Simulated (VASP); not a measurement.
# Ga3SbN2 (P6mm) in VASP: single point with revPBE

Aim: the single point of Ga3SbN2 with revPBE.

Program: VASP 6.6.1. These are calculated values, not measurements. Logs are shortened: lines on timing, memory, paths and dates and some standing lists are left out, and cuts for length are marked.

## (1) The cell of the first run

It takes space group P6mm (No. 183, hexagonal). The conventional cell has a = 5.916 Å, b = 5.916 Å, c = 3.188 Å, α = 90.00°, β = 90.00°, γ = 120.00°. Ga (site symmetry 2mm) has 2 N at 1.96 Å within 2.6 Å. Sb (site symmetry 6mm) has 12 Ga at 3.03 to 3.88 Å and 2 Sb at 3.19 Å and 12 N at 3.75 to 3.79 Å within 4.0 Å. Within 2.6 Å of N (site symmetry 3m) lie 3 Ga at 1.96 Å.

## (2) Single point, revPBE

Contents of INCAR:

```
SYSTEM = Ga3SbN2
  PREC = Accurate
  ENCUT = 600
  EDIFF = 1E-6
  ISMEAR = 0
  SIGMA = 0.1
  LREAL = .False.
  LASPH = .True.
  NELM = 120
  ALGO = Normal
  ISIF = 2
  LWAVE = .False.
  LCHARG = .True.
  GGA = RE
  LELF = .True.
  LVHAR = .True.
  NBANDS = 36
  GGA_COMPAT = .False.
```

Contents of KPOINTS:

```
regular mesh
0
Gamma
  8 8 15
  0 0 0
```

Contents of POSCAR:

```
Ga3SbN2
1.0
    5.9161349752      0.0000000000      0.0000000000
   -2.9580674876      5.1235231808      0.0000000000
    0.0000000000      0.0000000000      3.1876133491
Ga Sb N
3 1 2
Direct
    0.5000000000      0.0000000000      0.3021322709
    0.0000000000      0.5000000000      0.3021322709
    0.5000000000      0.5000000000      0.3021322709
    0.0000000000      0.0000000000      0.5145849912
    0.3333333333      0.6666666667     -0.0000293969
    0.6666666667      0.3333333333     -0.0000293969
```

Potentials or basis: VASP PAW PBE potentials, release 64 (Ga_d, Sb, N).

On the command line:

```bash
> cat potpaw_PBE.64/Ga_d/POTCAR potpaw_PBE.64/Sb/POTCAR potpaw_PBE.64/N/POTCAR > POTCAR
> mpirun -np 1 vasp_std > vasp.out
```

OUTCAR:

```text
SYSTEM = Ga3SbN2
   PREC = Accurate
   ENCUT = 600
   EDIFF = 1E-6
   ISMEAR = 0
   LREAL = .False.
   LASPH = .True.
   NELM = 120
   ISIF = 2
   GGA = RE

 ion  position               nearest neighbor table
   1  0.500  0.000  0.302-   5 1.96   6 1.96   4 3.03   4 3.03
   2  0.000  0.500  0.302-   5 1.96   6 1.96   4 3.03   4 3.03
   3  0.500  0.500  0.302-   5 1.96   6 1.96   4 3.03   4 3.03
   4  0.000  0.000  0.515-   1 3.03   1 3.03   3 3.03   2 3.03   2 3.03   3 3.03
   5  0.333  0.667  1.000-   2 1.96   1 1.96   3 1.96
   6  0.667  0.333  1.000-   2 1.96   1 1.96   3 1.96

  LATTYP: Found a hexagonal cell.
 ALAT       =     5.9161349752
 C/A-ratio  =     0.5387999703

  Lattice vectors:

 A1 = (   5.9161349752,   0.0000000000,   0.0000000000)
 A2 = (  -2.9580674876,   5.1235231808,   0.0000000000)
 A3 = (   0.0000000000,   0.0000000000,   3.1876133491)

Analysis of symmetry for initial positions (statically):
=====================================================================
 Subroutine PRICEL returns:
 Original cell was already a primitive cell.

 Routine SETGRP: Setting up the symmetry group for a
 hexagonal supercell.

 Subroutine GETGRP returns: Found 12 space group operations
 (whereof 12 operations were pure point group operations)
 out of a pool of 24 trial point group operations.

The static configuration has the point symmetry C_6v.

Analysis of symmetry for dynamics (positions and initial velocities):
=====================================================================
 Subroutine PRICEL returns:
 Original cell was already a primitive cell.

 Routine SETGRP: Setting up the symmetry group for a
 hexagonal supercell.

 Subroutine GETGRP returns: Found 12 space group operations
 (whereof 12 operations were pure point group operations)
 out of a pool of 24 trial point group operations.

The dynamic configuration has the point symmetry C_6v.

 Subroutine INISYM returns: Found 12 space group operations
 (whereof 12 operations are pure point group operations),
 and found     1 'primitive' translations

----------------------------------------------------------------------------------------

                                     Primitive cell

  volume of cell :      96.6212

  direct lattice vectors                    reciprocal lattice vectors
     5.916134975  0.000000000  0.000000000     0.169029274  0.097589097  0.000000000
    -2.958067488  5.123523181  0.000000000     0.000000000  0.195178194  0.000000000
     0.000000000  0.000000000  3.187613349     0.000000000  0.000000000  0.313714334

  length of vectors
     5.916134975  5.916134975  3.187613349     0.195178194  0.195178194  0.313714334

  position of ions in fractional coordinates (direct lattice)
     0.500000000  0.000000000  0.302132271
     0.000000000  0.500000000  0.302132271
     0.500000000  0.500000000  0.302132271
     0.000000000  0.000000000  0.514584991
     0.333333333  0.666666667  0.999970603
     0.666666667  0.333333333  0.999970603

  ion indices of the primitive-cell ions
   primitive index   ion index
                 1           1
                 2           2
                 3           3
                 4           4
                 5           5
                 6           6

----------------------------------------------------------------------------------------

 KPOINTS: regular mesh

Automatic generation of k-mesh.
 Grid dimensions read from file:
 generate k-points for:    8    8   15

 Generating k-lattice:

  Cartesian coordinates                     Fractional coordinates (reciprocal lattice)
     0.021128659  0.012198637  0.000000000     0.125000000  0.000000000  0.000000000
     0.000000000  0.024397274  0.000000000     0.000000000  0.125000000  0.000000000
     0.000000000  0.000000000  0.020914289     0.000000000  0.000000000  0.066666667

  Length of vectors
     0.024397274  0.024397274  0.020914289

  Shift w.r.t. Gamma in fractional coordinates (k-lattice)
     0.000000000  0.000000000  0.000000000

 Subroutine IBZKPT returns following result:
 ===========================================

 Found     80 irreducible k-points:

 Following reciprocal coordinates:
            Coordinates               Weight
  0.000000  0.000000  0.000000      1.000000
  0.125000  0.000000  0.000000      6.000000
  0.250000  0.000000  0.000000      6.000000
  0.375000 -0.000000  0.000000      6.000000
  0.500000  0.000000  0.000000      3.000000
  0.125000  0.125000  0.000000      6.000000
[... 16 lines left out ...]
  0.250000  0.000000  0.133333     12.000000
  0.375000 -0.000000  0.133333     12.000000
 [... further k-points ...]
   k-points           NKPTS =     80   k-points in BZ     NKDIM =     80   number of bands    NBANDS=     36
   number of dos      NEDOS =    301   number of ions     NIONS =      6
   total plane-waves  NPLWV =  64512
   dimension x,y,z NGX =    48 NGY =   48 NGZ =   28
   dimension x,y,z NGXF=    96 NGYF=   96 NGZF=   56
   ions per type =               3   1   2
   NGX,Y,Z   is equivalent  to a cutoff of  13.49, 13.49, 14.60 a.u.
   NGXF,Y,Z  is equivalent  to a cutoff of  26.98, 26.98, 29.21 a.u.
 SYSTEM =  Ga3SbN2
   PREC   = accura    normal or accurate (medium, high low for compatibility)
   ISTART =      0    job   : 0-new  1-cont  2-samecut
   ICHARG =      2    charge: 1-file 2-atom 10-const
   ISPIN  =      1    spin polarized calculation?
   LNONCOLLINEAR =      F non collinear calculations
   LSORBIT =      F    spin-orbit coupling
   LASPH  =      T    aspherical Exc in radial PAW
   ENCUT  =  600.0 eV  44.10 Ry    6.64 a.u.  11.82 11.82  6.37*2*pi/ulx,y,z
   NELM   =    120;   NELMIN=  2; NELMDL= -5     # of ELM steps
   EDIFF  = 0.1E-05   stopping-criterion for ELM
   LREAL  =      F    real-space projection
   EDIFFG = 0.1E-04   stopping-criterion for IOM
   NSW    =      0    number of steps for IOM
   IBRION =     -1    ionic relax: 0-MD 1-quasi-New 2-CG
   NFREE  =      0    steps in history (QN), initial steepest desc. (CG)
   ISIF   =      2    stress and relaxation
   ISYM   =      2    0-nonsym 1-usesym 2-fastsym
   POTIM  = 0.5000    time-step for ionic-motion
   TEBEG  =    0.0;   TEEND  =   0.0 temperature during run
   PSTRESS=    0.0 pullay stress
   NELECT =      54.0000    total number of electrons
   NUPDOWN=      -1.0000    fix difference up-down
   EMIN   =  10.00;   EMAX   =-10.00  energy-range for DOS
   EFERMI =   0.00;   METHOD = LEGACY
   ISMEAR =     0;   SIGMA  =   0.10  broadening in eV -4-tet -1-fermi 0-gaus
   EFERMI_NEDOS =   21; number of points for ismear=-14 and -15
   IALGO  =     38    algorithm
   IMIX   =      4    mixing-type and parameters
     AMIX     =   0.40;   BMIX     =  1.00
     AMIX_MAG =   1.60;   BMIX_MAG =  1.00
  volume/ion in A,a.u.               =      16.10       108.67
  Fermi-wavevector in a.u.,A,eV,Ry     =   1.348493  2.548282 24.741278  1.818433
  Thomas-Fermi vector in A             =   2.476157
   LORBIT       =      0    0 simple, 1 ext, 2 COOP (PROOUT), +10 PAW based schemes
   GGA     = RE    functional components
   LHFCALC =     F    Hartree Fock is set to
   AEXX    =    0.0000 exact exchange contribution
   IVDW    =     0    specifies the selected vdW correction
   LEPSILON=     F    determine dielectric tensor
   LRPA    =     F    only Hartree local field effects (RPA)
 non-spin polarized calculation
 Gauss-broadening in eV      SIGMA  =   0.10
  energy-cutoff  :      600.00
  volume of cell :       96.62
 maximum number of plane-waves:      3259
 NGX is ok and might be reduce to    48

 number of electron      54.0000032 magnetization

 Free energy of the ion-electron system (eV)
  ---------------------------------------------------
  ext. energy  EPLUGINS =         0.00000000
  ---------------------------------------------------
  free energy    TOTEN  =       -25.57011876 eV

  energy without entropy =      -25.55800529  energy(sigma->0) =      -25.56406202

 E-fermi :   6.6726     XC(G=0): -10.8071

 val. band max:        6.6641849592   @ k =   0.3750  -0.0000   0.0667
 cond. band min:       6.7206203070   @ k =   0.2500   0.1250   0.3333
 fundamental gap:      0.0564353478
 Fermi energy:         6.6726048624

 k-point     1 :       0.0000    0.0000    0.0000
  band No.  band energies     occupation
      1     -10.4080      2.00000
      2      -9.6166      2.00000
      3      -8.7839      2.00000
      4      -8.7420      2.00000
      5      -8.7420      2.00000
      6      -8.7123      2.00000
[... 28 lines left out ...]
     35      14.1258      0.00000
     36      15.0842      0.00000

 k-point     2 :       0.1250    0.0000    0.0000
  band No.  band energies     occupation
      1     -10.3791      2.00000
      2      -9.6377      2.00000
      3      -8.7798      2.00000
      4      -8.7407      2.00000
      5      -8.7330      2.00000
      6      -8.7144      2.00000
[... 28 lines left out ...]
     35      13.9621      0.00000
     36      15.2628      0.00000

 k-point     3 :       0.2500    0.0000    0.0000
  band No.  band energies     occupation
      1     -10.2989      2.00000
      2      -9.7002      2.00000
      3      -8.7703      2.00000
      4      -8.7365      2.00000
      5      -8.7201      2.00000
      6      -8.7187      2.00000
[... 28 lines left out ...]
     35      13.7606      0.00000
     36      15.3032      0.00000
[... 742 lines left out ...]
 k-point    23 :       0.2500    0.0000    0.1333
  band No.  band energies     occupation
      1     -10.2365      2.00000
      2      -9.7175      2.00000
      3      -8.7536      2.00000
      4      -8.7314      2.00000
      5      -8.7077      2.00000
      6      -8.7076      2.00000
[... 28 lines left out ...]
     35      13.3017      0.00000
     36      14.3854      0.00000

 k-point    24 :       0.3750   -0.0000    0.1333
  band No.  band energies     occupation
      1     -10.1383      2.00000
      2      -9.7922      2.00000
      3      -8.7482      2.00000
      4      -8.7238      2.00000
      5      -8.7129      2.00000
      6      -8.7037      2.00000
[... 28 lines left out ...]
     35      13.2413      0.00000
     36      14.2523      0.00000

 [... further k-points ...]

------------------------ aborting loop because EDIFF is reached ----------------------------------------

  FORCE on cell =-STRESS in cart. coord.  units (eV):
  Direction    XX          YY          ZZ          XY          YZ          ZX
  --------------------------------------------------------------------------------------
  -------------------------------------------------------------------------------------
  Total        1.1800513      1.1800513      1.0704574      0.0000000     -0.0000000      0.0000000
  in kB       19.5676677     19.5676677     17.7503758      0.0000000     -0.0000000      0.0000000
  external PRESSURE =      18.9619037 kB  Pullay stress =       0.0000000 kB

 VOLUME and BASIS-vectors are now :
 -----------------------------------------------------------------------------
  energy-cutoff  :      600.00
  volume of cell :       96.62
      direct lattice vectors                 reciprocal lattice vectors
     5.916134975  0.000000000  0.000000000     0.169029274  0.097589097  0.000000000
    -2.958067488  5.123523181  0.000000000     0.000000000  0.195178194  0.000000000
     0.000000000  0.000000000  3.187613349     0.000000000  0.000000000  0.313714334

 POSITION                                       TOTAL-FORCE (eV/Angst)
 -----------------------------------------------------------------------------------
      2.95807      0.00000      0.96308         0.000000      0.000000      0.076109
     -1.47903      2.56176      0.96308         0.000000      0.000000      0.076109
      1.47903      2.56176      0.96308         0.000000      0.000000      0.076109
      0.00000      0.00000      1.64030        -0.000000     -0.000000      0.017650
     -0.00000      3.41568      3.18752         0.000000     -0.000000     -0.122988
      2.95807      1.70784      3.18752        -0.000000      0.000000     -0.122988
 -----------------------------------------------------------------------------------
    total drift:                               -0.000000     -0.000000      0.001887

  FREE ENERGIE OF THE ION-ELECTRON SYSTEM (eV)
  ---------------------------------------------------
  free  energy   TOTEN  =       -25.5701187594 eV

  energy  without entropy=      -25.5580052863  energy(sigma->0) =      -25.56406202
```

It took 6.5 min on 1 thread of Intel Xeon 8259CL, shared host; peak memory 0.45 GiB.

Results:

```
Free energy            : -25.5701 eV
Pressure               : 1.9 GPa
Largest force          : 0.123 eV/Å
Band gap on the k mesh : zero (bands 27 and 28 overlap by 2.06 eV)
```

Forces in eV/Å, atoms in the order of the input:
```
Ga   0.000  0.000  0.076
Ga   0.000  0.000  0.076
Ga   0.000  0.000  0.076
Sb   0.000  0.000  0.018
N    0.000  0.000 -0.123
N    0.000  0.000 -0.123
```

Caveat: the PAW data sets were made with another functional, which shifts forces and pressure a little; spin-orbit coupling is left out, which moves the levels of the heavy elements.

The gap in the log of VASP goes by the Fermi energy; the results here count the filled bands.